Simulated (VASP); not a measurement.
Wanted: the native input for a VASP 6.6.1 run.

```
Task                   : single point
Functional             : PBEsol
Potentials or basis    : VASP PAW PBE potentials, release 64 (Al, Ru_pv)
Cutoff                 : 520 eV
k mesh                 : 18 × 18 × 18
Occupations            : gaussian, width 0.15 eV
Spin                   : no spin polarisation
Dipole correction      : no
Further INCAR settings : ALGO = Fast; EDIFF = 1e-06; NBANDS = 25
```

The structure of AlRu lies in POSCAR:

```
AlRu
1.0
   -2.9764078218      0.0000000000     -2.9764078218
    0.0000000000     -2.9764078218     -2.9764078218
   -2.9764078218     -2.9764078218      0.0000000000
Al Ru
2 2
Direct
   -0.0083993866      0.0083993866      0.0083993866
    0.5083993866      0.4916006134      0.4916006134
    0.2500000000      0.2500000000      0.2500000000
    0.7500000000      0.7500000000      0.7500000000
```

This cell differs from its parent crystal: atoms displaced along a vibrational mode.

One way to write it, as run:

INCAR

```
SYSTEM = AlRu
PREC = Accurate
ENCUT = 520
EDIFF = 1E-6
ISMEAR = 0
SIGMA = 0.15
LREAL = .FALSE.
LASPH = .TRUE.
NELM = 60
ALGO = Fast
ISIF = 2
LWAVE = .FALSE.
LCHARG = .FALSE.
GGA = PS
NBANDS = 25
```

KPOINTS

```
Automatic mesh
0
G
  18 18 18
  0 0 0
```

Potentials or basis: VASP PAW PBE potentials, release 64 (Al, Ru_pv).

Launch:

```console
$ cat potpaw_PBE.64/Al/POTCAR potpaw_PBE.64/Ru_pv/POTCAR > POTCAR
$ mpirun -np 1 vasp_std > vasp.out
```

Results of the run:

```yaml
Pressure: 0.3 GPa
Largest_force: 0.594 eV/Å
Band_gap_on_the_k_mesh: zero (bands 17 and 18 overlap by 2.89 eV)
```

Caveat: the cell differs from its parent crystal (atoms displaced along a vibrational mode); the PAW data sets were made with another functional, which shifts forces and pressure a little.

Wall time 3.7 min on 1 thread of Intel(R) Xeon(R) 6975P-C (Granite Rapids), with other jobs on the host, peak memory 0.58 GiB.
